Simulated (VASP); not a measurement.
# In3As (I4/mmm) in VASP: notebook

The runs below take In3As through single point, relaxation of cell and atoms, with PBE.

Everything below comes from runs of VASP 6.6.1. Logs are shortened: lines on timing, memory, paths and dates and some standing lists are left out, and cuts for length are marked.

**1. The cell of the first run**

The structure is tetragonal, space group I4/mmm (No. 139). Conventional cell: a = 4.552 Å, b = 4.552 Å, c = 9.037 Å, α = 90.00°, β = 90.00°, γ = 90.00°. In (site symmetry -4m2) has 8 In at 3.21 to 3.22 Å and 4 As at 3.21 Å within 4.2 Å. In (site symmetry 4/mmm) has 8 In at 3.21 Å and 4 As at 3.22 Å within 4.2 Å. As (site symmetry 4/mmm) has 12 In at 3.21 to 3.22 Å within 4.2 Å.

The cell was generated, and may not be a known phase.

**2. Single point, PBE**

INCAR reads:

```
SYSTEM = In3As
PREC = Accurate
ENCUT = 520
EDIFF = 1E-6
ISMEAR = 0
SIGMA = 0.1
LREAL = .False.
LASPH = .True.
NELM = 80
ALGO = Fast
ISIF = 2
LWAVE = .False.
LCHARG = .False.
GGA = PE
NBANDS = 30
```

KPOINTS reads:

```
Automatic mesh
0
Gamma
  6 6 6
  0 0 0
```

POSCAR reads:

```
In3As
1.0
   -2.2760452600      2.2760452600      4.5185429200
    2.2760452600     -2.2760452600      4.5185429200
    2.2760452600      2.2760452600     -4.5185429200
In As
3 1
Direct
    0.7500000000      0.2500000000      0.5000000000
    0.2500000000      0.7500000000      0.5000000000
    0.5000000000      0.5000000000      0.0000000000
    0.0000000000      0.0000000000      0.0000000000
```

Potentials or basis: VASP PAW PBE potentials, release 64 (In_d, As).

Launch:

```sh
> cat potpaw_PBE.64/In_d/POTCAR potpaw_PBE.64/As/POTCAR > POTCAR
> mpirun -np 1 vasp_std > vasp.out
```

OUTCAR:

```text
SYSTEM = In3As
   PREC = Accurate
   ENCUT = 520
   EDIFF = 1E-6
   ISMEAR = 0
   LREAL = .False.
   LASPH = .True.
   NELM = 80
   ISIF = 2
   GGA = PE

 ion  position               nearest neighbor table
   1  0.750  0.250  0.500-   3 3.21   4 3.21   3 3.21   4 3.21   3 3.21   4 3.21   3 3.21   4 3.21
                             2 3.22   2 3.22   2 3.22   2 3.22
   2  0.250  0.750  0.500-   4 3.21   3 3.21   3 3.21   4 3.21   3 3.21   4 3.21   4 3.21   3 3.21
                             1 3.22   1 3.22   1 3.22   1 3.22
   3  0.500  0.500  0.000-   2 3.21   1 3.21   1 3.21   2 3.21   1 3.21   2 3.21   2 3.21   1 3.21
                             4 3.22   4 3.22   4 3.22   4 3.22
   4  0.000  0.000  0.000-   1 3.21   2 3.21   1 3.21   2 3.21   1 3.21   2 3.21   1 3.21   2 3.21
                             3 3.22   3 3.22   3 3.22   3 3.22

  LATTYP: Found a body centered tetragonal cell.
 ALAT       =     4.5520905200
 C/A-ratio  =     1.9852605743

  Lattice vectors:

 A1 = (  -2.2760452600,   2.2760452600,   4.5185429200)
 A2 = (   2.2760452600,  -2.2760452600,   4.5185429200)
 A3 = (   2.2760452600,   2.2760452600,  -4.5185429200)

Analysis of symmetry for initial positions (statically):
=====================================================================
 Subroutine PRICEL returns:
 Original cell was already a primitive cell.

 Routine SETGRP: Setting up the symmetry group for a
 body centered tetragonal supercell.

 Subroutine GETGRP returns: Found 16 space group operations
 (whereof 16 operations were pure point group operations)
 out of a pool of 16 trial point group operations.

The static configuration has the point symmetry D_4h.

Analysis of symmetry for dynamics (positions and initial velocities):
=====================================================================
 Subroutine PRICEL returns:
 Original cell was already a primitive cell.

 Routine SETGRP: Setting up the symmetry group for a
 body centered tetragonal supercell.

 Subroutine GETGRP returns: Found 16 space group operations
 (whereof 16 operations were pure point group operations)
 out of a pool of 16 trial point group operations.

The dynamic configuration has the point symmetry D_4h.

 Subroutine INISYM returns: Found 16 space group operations
 (whereof 16 operations are pure point group operations),
 and found     1 'primitive' translations

----------------------------------------------------------------------------------------

                                     Primitive cell

  volume of cell :      93.6311

  direct lattice vectors                    reciprocal lattice vectors
    -2.276045260  2.276045260  4.518542920     0.000000000  0.219679287  0.110655140
     2.276045260 -2.276045260  4.518542920     0.219679287  0.000000000  0.110655140
     2.276045260  2.276045260 -4.518542920     0.219679287  0.219679287  0.000000000

  length of vectors
     5.547791828  5.547791828  5.547791828     0.245974692  0.245974692  0.310673427

  position of ions in fractional coordinates (direct lattice)
     0.750000000  0.250000000  0.500000000
     0.250000000  0.750000000  0.500000000
     0.500000000  0.500000000  0.000000000
     0.000000000  0.000000000  0.000000000

  ion indices of the primitive-cell ions
   primitive index   ion index
                 1           1
                 2           2
                 3           3
                 4           4

----------------------------------------------------------------------------------------

 KPOINTS: Automatic mesh

Automatic generation of k-mesh.
 Grid dimensions read from file:
 generate k-points for:    6    6    6

 Generating k-lattice:

  Cartesian coordinates                     Fractional coordinates (reciprocal lattice)
     0.000000000  0.036613215  0.018442523     0.166666667  0.000000000  0.000000000
     0.036613215  0.000000000  0.018442523     0.000000000  0.166666667  0.000000000
     0.036613215  0.036613215  0.000000000     0.000000000  0.000000000  0.166666667

  Length of vectors
     0.040995782  0.040995782  0.051778905

  Shift w.r.t. Gamma in fractional coordinates (k-lattice)
     0.000000000  0.000000000  0.000000000

 Subroutine IBZKPT returns following result:
 ===========================================

 Found     30 irreducible k-points:

 Following reciprocal coordinates:
            Coordinates               Weight
  0.000000  0.000000  0.000000      1.000000
  0.166667 -0.000000  0.000000      8.000000
  0.333333  0.000000 -0.000000      8.000000
  0.500000  0.000000  0.000000      4.000000
  0.166667  0.166667  0.000000      8.000000
  0.333333  0.166667 -0.000000     16.000000
[... 16 lines left out ...]
 -0.333333 -0.333333  0.166667      8.000000
 -0.166667 -0.333333  0.166667      8.000000
 [... further k-points ...]
   k-points           NKPTS =     30   k-points in BZ     NKDIM =     30   number of bands    NBANDS=     30
   number of dos      NEDOS =    301   number of ions     NIONS =      4
   total plane-waves  NPLWV =  74088
   dimension x,y,z NGX =    42 NGY =   42 NGZ =   42
   dimension x,y,z NGXF=    84 NGYF=   84 NGZF=   84
   ions per type =               3   1
   NGX,Y,Z   is equivalent  to a cutoff of  12.59, 12.59, 12.59 a.u.
   NGXF,Y,Z  is equivalent  to a cutoff of  25.17, 25.17, 25.17 a.u.
 SYSTEM =  In3As
   PREC   = accura    normal or accurate (medium, high low for compatibility)
   ISTART =      0    job   : 0-new  1-cont  2-samecut
   ICHARG =      2    charge: 1-file 2-atom 10-const
   ISPIN  =      1    spin polarized calculation?
   LNONCOLLINEAR =      F non collinear calculations
   LSORBIT =      F    spin-orbit coupling
   LASPH  =      T    aspherical Exc in radial PAW
   ENCUT  =  520.0 eV  38.22 Ry    6.18 a.u.  10.32 10.32 10.32*2*pi/ulx,y,z
   NELM   =     80;   NELMIN=  2; NELMDL= -5     # of ELM steps
   EDIFF  = 0.1E-05   stopping-criterion for ELM
   LREAL  =      F    real-space projection
   EDIFFG = 0.1E-04   stopping-criterion for IOM
   NSW    =      0    number of steps for IOM
   IBRION =     -1    ionic relax: 0-MD 1-quasi-New 2-CG
   NFREE  =      0    steps in history (QN), initial steepest desc. (CG)
   ISIF   =      2    stress and relaxation
   ISYM   =      2    0-nonsym 1-usesym 2-fastsym
   POTIM  = 0.5000    time-step for ionic-motion
   TEBEG  =    0.0;   TEEND  =   0.0 temperature during run
   PSTRESS=    0.0 pullay stress
   NELECT =      44.0000    total number of electrons
   NUPDOWN=      -1.0000    fix difference up-down
   EMIN   =  10.00;   EMAX   =-10.00  energy-range for DOS
   EFERMI =   0.00;   METHOD = LEGACY
   ISMEAR =     0;   SIGMA  =   0.10  broadening in eV -4-tet -1-fermi 0-gaus
   EFERMI_NEDOS =   21; number of points for ismear=-14 and -15
   IALGO  =     68    algorithm
   IMIX   =      4    mixing-type and parameters
     AMIX     =   0.40;   BMIX     =  1.00
     AMIX_MAG =   1.60;   BMIX_MAG =  1.00
  volume/ion in A,a.u.               =      23.41       157.96
  Fermi-wavevector in a.u.,A,eV,Ry     =   1.272777  2.405200 22.040912  1.619961
  Thomas-Fermi vector in A             =   2.405637
   LORBIT       =      0    0 simple, 1 ext, 2 COOP (PROOUT), +10 PAW based schemes
   GGA     = PE    functional components
   LHFCALC =     F    Hartree Fock is set to
   AEXX    =    0.0000 exact exchange contribution
   IVDW    =     0    specifies the selected vdW correction
   LEPSILON=     F    determine dielectric tensor
   LRPA    =     F    only Hartree local field effects (RPA)
 non-spin polarized calculation
 RMM-DIIS sequential band-by-band and
 Gauss-broadening in eV      SIGMA  =   0.10
  energy-cutoff  :      520.00
  volume of cell :       93.63
 maximum number of plane-waves:      2542
 NGX is ok and might be reduce to    42

 number of electron      44.0000015 magnetization

 Free energy of the ion-electron system (eV)
  ---------------------------------------------------
  ext. energy  EPLUGINS =         0.00000000
  ---------------------------------------------------
  free energy    TOTEN  =       -11.91312198 eV

  energy without entropy =      -11.90766653  energy(sigma->0) =      -11.91039426

 E-fermi :   7.7063     XC(G=0): -10.5460

 val. band max:        7.6083590099   @ k =   0.5000   0.1667   0.0000
 cond. band min:       7.7139332870   @ k =  -0.1667   0.3333   0.1667
 fundamental gap:      0.1055742771
 Fermi energy:         7.7063080266

 k-point     1 :       0.0000    0.0000    0.0000
  band No.  band energies     occupation
      1      -7.1758      2.00000
      2      -7.0766      2.00000
      3      -7.0227      2.00000
      4      -6.9945      2.00000
      5      -6.9945      2.00000
      6      -6.9132      2.00000
[... 22 lines left out ...]
     29      14.8388      0.00000
     30      15.0116      0.00000

 k-point     2 :       0.1667   -0.0000    0.0000
  band No.  band energies     occupation
      1      -7.1382      2.00000
      2      -7.0773      2.00000
      3      -7.0287      2.00000
      4      -7.0157      2.00000
      5      -6.9726      2.00000
      6      -6.9227      2.00000
[... 22 lines left out ...]
     29      15.3662      0.00000
     30      16.1582      0.00000

 k-point     3 :       0.3333    0.0000   -0.0000
  band No.  band energies     occupation
      1      -7.0746      2.00000
      2      -7.0732      2.00000
      3      -7.0351      2.00000
      4      -6.9618      2.00000
      5      -6.9469      2.00000
      6      -6.8795      2.00000
[... 22 lines left out ...]
     29      13.8049      0.00000
     30      14.1988      0.00000

 k-point     4 :       0.5000    0.0000    0.0000
  band No.  band energies     occupation
      1      -7.0901      2.00000
      2      -7.0557      2.00000
      3      -6.9534      2.00000
      4      -6.9332      2.00000
      5      -6.8849      2.00000
      6      -6.8629      2.00000
[... 616 lines left out ...]
     29      12.3006      0.00000
     30      12.7211      0.00000

 k-point    23 :      -0.3333   -0.3333    0.1667
  band No.  band energies     occupation
      1      -7.1424      2.00000
      2      -7.1003      2.00000
      3      -7.0903      2.00000
      4      -7.0581      2.00000
      5      -6.9719      2.00000
      6      -6.9080      2.00000
[... 22 lines left out ...]
     29      13.4078      0.00000
     30      14.9055      0.00000

 k-point    24 :      -0.1667   -0.3333    0.1667
  band No.  band energies     occupation
      1      -7.1282      2.00000
      2      -7.1260      2.00000
      3      -7.0951      2.00000
      4      -7.0592      2.00000
      5      -6.9595      2.00000
      6      -6.9430      2.00000
[... 22 lines left out ...]
     29      13.9135      0.00000
     30      14.6053      0.00000

 [... further k-points ...]

------------------------ aborting loop because EDIFF is reached ----------------------------------------

  FORCE on cell =-STRESS in cart. coord.  units (eV):
  Direction    XX          YY          ZZ          XY          YZ          ZX
  --------------------------------------------------------------------------------------
  -------------------------------------------------------------------------------------
  Total        2.9959300      2.9959300      2.7753445      0.0000000     -0.0000000      0.0000000
  in kB       51.2651283     51.2651283     47.4905599      0.0000000     -0.0000000      0.0000000
  external PRESSURE =      50.0069389 kB  Pullay stress =       0.0000000 kB

 VOLUME and BASIS-vectors are now :
 -----------------------------------------------------------------------------
  energy-cutoff  :      520.00
  volume of cell :       93.63
      direct lattice vectors                 reciprocal lattice vectors
    -2.276045260  2.276045260  4.518542920     0.000000000  0.219679287  0.110655140
     2.276045260 -2.276045260  4.518542920     0.219679287  0.000000000  0.110655140
     2.276045260  2.276045260 -4.518542920     0.219679287  0.219679287  0.000000000

 POSITION                                       TOTAL-FORCE (eV/Angst)
 -----------------------------------------------------------------------------------
      0.00000      2.27605      2.25927        -0.000000      0.000000      0.000000
      2.27605      0.00000      2.25927         0.000000      0.000000     -0.000000
      0.00000      0.00000      4.51854         0.000000     -0.000000      0.000000
      0.00000      0.00000      0.00000         0.000000     -0.000000      0.000000
 -----------------------------------------------------------------------------------
    total drift:                               -0.000000      0.000000      0.000000

  FREE ENERGIE OF THE ION-ELECTRON SYSTEM (eV)
  ---------------------------------------------------
  free  energy   TOTEN  =       -11.9131219801 eV

  energy  without entropy=      -11.9076665313  energy(sigma->0) =      -11.91039426
```

Run time: 65 s. Hardware: 1 thread of AMD EPYC 9R45 (Zen 5), shared host; peak memory 0.25 GiB.

What came out:

* Free energy: -11.9131 eV
* Pressure: 5.0 GPa
* Band gap on the k mesh: zero (bands 22 and 23 overlap by 2.17 eV)

Caveat: the cell stands under pressure; spin-orbit coupling is left out, which moves the levels of the heavy elements.

**3. Single point, PBE**

This run uses another cell than the first one, of 25.72 Å³/atom.

INCAR reads:

```
PREC = Accurate ; ENCUT = 520
EDIFF = 1E-6 ; ISMEAR = 0
SIGMA = 0.1 ; LREAL = False
LASPH = True ; NELM = 100
ALGO = Normal ; ISIF = 2
LWAVE = False ; LCHARG = False
GGA = PE ; NBANDS = 30
```

KPOINTS reads:

```
Automatic mesh
0
Gamma
  6 6 6
```

POSCAR reads:

```
In3As
1.0
   -2.3674294321      2.3674294321      4.5886167880
    2.3674294321     -2.3674294321      4.5886167880
    2.3674294321      2.3674294321     -4.5886167880
In As
3 1
Direct
    0.7500000000      0.2500000000      0.5000000000
    0.2500000000      0.7500000000      0.5000000000
    0.5000000000      0.5000000000      0.0000000000
    0.0000000000      0.0000000000      0.0000000000
```

Potentials or basis: VASP PAW PBE potentials, release 64 (In_d, As).

Launch:

```sh
> cat potpaw_PBE.64/In_d/POTCAR potpaw_PBE.64/As/POTCAR > POTCAR
> mpirun -np 1 vasp_std > vasp.out
```

OUTCAR:

```text
PREC = Accurate
   ENCUT = 520
   EDIFF = 1E-6
   ISMEAR = 0
   LREAL = False
   LASPH = True
   NELM = 100
   ISIF = 2
   GGA = PE

 ion  position               nearest neighbor table
   1  0.750  0.250  0.500-   3 3.30   4 3.30   3 3.30   4 3.30   3 3.30   4 3.30   3 3.30   4 3.30
                             2 3.35   2 3.35   2 3.35   2 3.35
   2  0.250  0.750  0.500-   4 3.30   3 3.30   3 3.30   4 3.30   3 3.30   4 3.30   4 3.30   3 3.30
                             1 3.35   1 3.35   1 3.35   1 3.35
   3  0.500  0.500  0.000-   2 3.30   1 3.30   1 3.30   2 3.30   1 3.30   2 3.30   2 3.30   1 3.30
                             4 3.35   4 3.35   4 3.35   4 3.35
   4  0.000  0.000  0.000-   1 3.30   2 3.30   1 3.30   2 3.30   1 3.30   2 3.30   1 3.30   2 3.30
                             3 3.35   3 3.35   3 3.35   3 3.35

  LATTYP: Found a body centered tetragonal cell.
 ALAT       =     4.7348588642
 C/A-ratio  =     1.9382274824

  Lattice vectors:

 A1 = (  -2.3674294321,   2.3674294321,   4.5886167880)
 A2 = (   2.3674294321,  -2.3674294321,   4.5886167880)
 A3 = (   2.3674294321,   2.3674294321,  -4.5886167880)

Analysis of symmetry for initial positions (statically):
[... 178 lines left out ...]

 val. band max:        6.5203893572   @ k =  -0.3333   0.3333   0.1667
 cond. band min:       6.5897080928   @ k =  -0.3333   0.3333   0.3333
 fundamental gap:      0.0693187356
 Fermi energy:         6.5816244134

 k-point     1 :       0.0000    0.0000    0.0000
  band No.  band energies     occupation
      1      -8.0854      2.00000
      2      -8.0082      2.00000
      3      -7.9644      2.00000
      4      -7.9644      2.00000
      5      -7.9615      2.00000
      6      -7.8856      2.00000
[... 781 lines left out ...]
     29      12.3676      0.00000
     30      13.0946      0.00000

 [... further k-points ...]

------------------------ aborting loop because EDIFF is reached ----------------------------------------

  FORCE on cell =-STRESS in cart. coord.  units (eV):
  Direction    XX          YY          ZZ          XY          YZ          ZX
  --------------------------------------------------------------------------------------
  -------------------------------------------------------------------------------------
  Total        0.0440929      0.0440929     -0.0160568      0.0000000      0.0000000      0.0000000
  in kB        0.6867252      0.6867252     -0.2500774      0.0000000      0.0000000      0.0000000
  external PRESSURE =       0.3744577 kB  Pullay stress =       0.0000000 kB

 VOLUME and BASIS-vectors are now :
 -----------------------------------------------------------------------------
  energy-cutoff  :      520.00
  volume of cell :      102.87
      direct lattice vectors                 reciprocal lattice vectors
    -2.367429432  2.367429432  4.588616788     0.000000000  0.211199537  0.108965299
     2.367429432 -2.367429432  4.588616788     0.211199537  0.000000000  0.108965299
     2.367429432  2.367429432 -4.588616788     0.211199537  0.211199537  0.000000000

 POSITION                                       TOTAL-FORCE (eV/Angst)
 -----------------------------------------------------------------------------------
      0.00000      2.36743      2.29431        -0.000000      0.000000     -0.000000
      2.36743      0.00000      2.29431         0.000000     -0.000000      0.000000
      0.00000      0.00000      4.58862         0.000000     -0.000000      0.000000
      0.00000      0.00000      0.00000         0.000000     -0.000000      0.000000
 -----------------------------------------------------------------------------------
    total drift:                               -0.000000      0.000000      0.000000

  FREE ENERGIE OF THE ION-ELECTRON SYSTEM (eV)
  ---------------------------------------------------
  free  energy   TOTEN  =       -12.0505790637 eV

  energy  without entropy=      -12.0431117619  energy(sigma->0) =      -12.04684541
```

OSZICAR:

```text
N       E                     dE             d eps       ncg     rms          rms(c)
DAV:   1     0.396254254508E+03    0.39625E+03   -0.21246E+04  1800   0.190E+03
DAV:   2     0.258979197311E+02   -0.37036E+03   -0.36338E+03  1806   0.448E+02
DAV:   3    -0.106725544330E+02   -0.36570E+02   -0.35827E+02  2192   0.158E+02
DAV:   4    -0.121676805061E+02   -0.14951E+01   -0.14914E+01  2106   0.334E+01
DAV:   5    -0.122369125705E+02   -0.69232E-01   -0.69229E-01  2636   0.608E+00    0.417E+00
DAV:   6    -0.120604837058E+02    0.17643E+00   -0.62081E-01  2458   0.634E+00    0.236E+00
DAV:   7    -0.120542180030E+02    0.62657E-02   -0.69159E-02  2232   0.167E+00    0.871E-01
DAV:   8    -0.120509514981E+02    0.32665E-02   -0.75492E-03  2490   0.533E-01    0.220E-01
DAV:   9    -0.120506054661E+02    0.34603E-03   -0.20647E-03  2410   0.260E-01    0.793E-02
DAV:  10    -0.120505753805E+02    0.30086E-04   -0.31923E-04  2442   0.163E-01    0.205E-02
DAV:  11    -0.120505807245E+02   -0.53441E-05   -0.48556E-05  2282   0.433E-02    0.954E-03
DAV:  12    -0.120505796884E+02    0.10362E-05   -0.21066E-06  1646   0.112E-02    0.821E-03
DAV:  13    -0.120505790637E+02    0.62468E-06   -0.87970E-07  1242   0.580E-03
   1 F= -.12050579E+02 E0= -.12046845E+02  d E =-.746730E-02
```

Run time: 50 s. Hardware: 1 thread of AMD EPYC 9R45 (Zen 5), shared host; peak memory 0.26 GiB.

Results:

| Property | Result |
| --- | --- |
| Free energy | -12.0506 eV |
| Pressure | 0.0 GPa |
| Band gap on the k mesh | zero (bands 22 and 23 overlap by 1.96 eV) |

Stress tensor (GPa, compression positive):
```
 0.07  0.00  0.00
 0.00  0.07  0.00
 0.00  0.00 -0.03
```

Levels at points of the mesh, in eV from the Fermi level:
```csv
k point,band 19,band 20,band 21,band 22,band 23,band 24,band 25,band 26
"(0.00, 0.00, 0.00)",-1.67,-1.67,-1.56,-1.37,-0.06,-0.06,0.45,1.32
"(0.50, 0.00, 0.00)",-3.74,-1.40,-0.70,-0.64,0.33,1.01,2.92,3.27
"(0.50, 0.50, 0.00)",-4.22,-3.96,-3.74,0.47,0.59,0.94,2.06,4.35
"(0.50, 0.50, 0.50)",-2.97,-2.97,-2.11,1.07,2.41,2.41,4.52,4.58
```

Caveat: spin-orbit coupling is left out, which moves the levels of the heavy elements.

[end of part 1 of 2]

The gap in the log of VASP goes by the Fermi energy; the results here count the filled bands.